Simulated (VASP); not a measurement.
Here is a VASP 6.6.1 calculation.

INCAR

```
SYSTEM = In2O3
  PREC = Accurate
  ENCUT = 600
  EDIFF = 1E-6
  ISMEAR = -1
  SIGMA = 0.01
  LREAL = Auto
  LASPH = .True.
  NELM = 120
  ALGO = Normal
  ISIF = 2
  LWAVE = .False.
  LCHARG = .True.
  GGA = PE
  LELF = .True.
  LVHAR = .True.
  NBANDS = 202
  GGA_COMPAT = .False.
```

Contents of KPOINTS:

```
Automatic mesh
0
Gamma
  1 1 1
  0 0 0
```

The input POSCAR:

```
In2O3
1.0
   -5.1442825100      5.1442825100      5.1442825100
    5.1442825100     -5.1442825100      5.1442825100
    5.1442825100      5.1442825100     -5.1442825100
In O
16 24
Direct
    0.2839120500      0.5339120500      0.7500000000
    0.7160879500      0.4660879500      0.2500000000
    0.0000000000      0.5000000000      0.0000000000
    0.0000000000      0.0000000000      0.5000000000
    0.7500000000      0.2839120500      0.5339120500
    0.2500000000      0.7160879500      0.4660879500
    0.7839120500      0.0339120500      0.7500000000
    0.2160879500      0.9660879500      0.2500000000
    0.5339120500      0.7500000000      0.2839120500
    0.7500000000      0.7839120500      0.0339120500
    0.5000000000      0.0000000000      0.0000000000
    0.5000000000      0.5000000000      0.5000000000
    0.2500000000      0.2160879500      0.9660879500
    0.4660879500      0.2500000000      0.7160879500
    0.9660879500      0.2500000000      0.2160879500
    0.0339120500      0.7500000000      0.7839120500
    0.5369998975      0.7721351775      0.5442245950
    0.7721351775      0.5442245950      0.5369998975
    0.5072246975      0.2351352800      0.9630001025
    0.7720894175      0.7278648225      0.2648647200
    0.2278648225      0.4557754050      0.4630001025
    0.2720894175      0.0072246975      0.0442245950
    0.4557754050      0.4630001025      0.2278648225
    0.9557754050      0.7279105825      0.9927753025
    0.7351352800      0.2279105825      0.2721351775
    0.9630001025      0.5072246975      0.2351352800
    0.2351352800      0.9630001025      0.5072246975
    0.0442245950      0.2720894175      0.0072246975
    0.0369998975      0.4927753025      0.7648647200
    0.7279105825      0.9927753025      0.9557754050
    0.2721351775      0.7351352800      0.2279105825
    0.9927753025      0.9557754050      0.7279105825
    0.7278648225      0.2648647200      0.7720894175
    0.2648647200      0.7720894175      0.7278648225
    0.2279105825      0.2721351775      0.7351352800
    0.4927753025      0.7648647200      0.0369998975
    0.0072246975      0.0442245950      0.2720894175
    0.7648647200      0.0369998975      0.4927753025
    0.5442245950      0.5369998975      0.7721351775
    0.4630001025      0.2278648225      0.4557754050
```

Potentials or basis: VASP PAW PBE potentials, release 64 (In_d, O).

The run is started by

```console
$ cat potpaw_PBE.64/In_d/POTCAR potpaw_PBE.64/O/POTCAR > POTCAR
$ mpirun -np 1 vasp_gam > vasp.out
```

Problem. Estimate the largest force.

Solution. 0.034 eV/Å.

Problem. Estimate the band gap on the k mesh.

Solution. 0.91 eV.

Forces on the atoms (eV/Å):
```
In   0.000  0.000  0.034
In   0.000  0.000 -0.034
In   0.000  0.000  0.000
In   0.000  0.000  0.000
In   0.034  0.000  0.000
In  -0.034  0.000  0.000
In   0.000  0.000  0.034
In   0.000  0.000 -0.034
In   0.000  0.034  0.000
In   0.034  0.000  0.000
In   0.000  0.000  0.000
In   0.000  0.000  0.000
In  -0.034  0.000  0.000
In   0.000 -0.034  0.000
In   0.000 -0.034  0.000
In   0.000  0.034  0.000
O   -0.001  0.009  0.002
O    0.009  0.002 -0.001
O   -0.009 -0.002 -0.001
O    0.001  0.009 -0.002
O   -0.009 -0.002  0.001
O   -0.001  0.009 -0.002
O   -0.002  0.001 -0.009
O    0.002  0.001 -0.009
O    0.002 -0.001 -0.009
O   -0.001 -0.009 -0.002
O   -0.002 -0.001 -0.009
O   -0.002 -0.001  0.009
O    0.001  0.009  0.002
O    0.001 -0.009  0.002
O   -0.009  0.002 -0.001
O   -0.009  0.002  0.001
O    0.009 -0.002  0.001
O   -0.002  0.001  0.009
O   -0.001 -0.009  0.002
O    0.009  0.002  0.001
O    0.009 -0.002 -0.001
O    0.002  0.001  0.009
O    0.002 -0.001  0.009
O    0.001 -0.009 -0.002
```

Caveat: the k points lie up to 0.86 Å⁻¹ apart, too coarse for converged energies, forces and pressures; spin-orbit coupling is left out, which moves the levels of the heavy elements; an odd mesh through Γ misses points on the zone boundary, where band edges can lie.

Cost: the PBE single point behind this (40 atoms in its input) took 7 min of wall time on one MPI rank of Intel Xeon 8481C. The host was shared, so the time is rough.
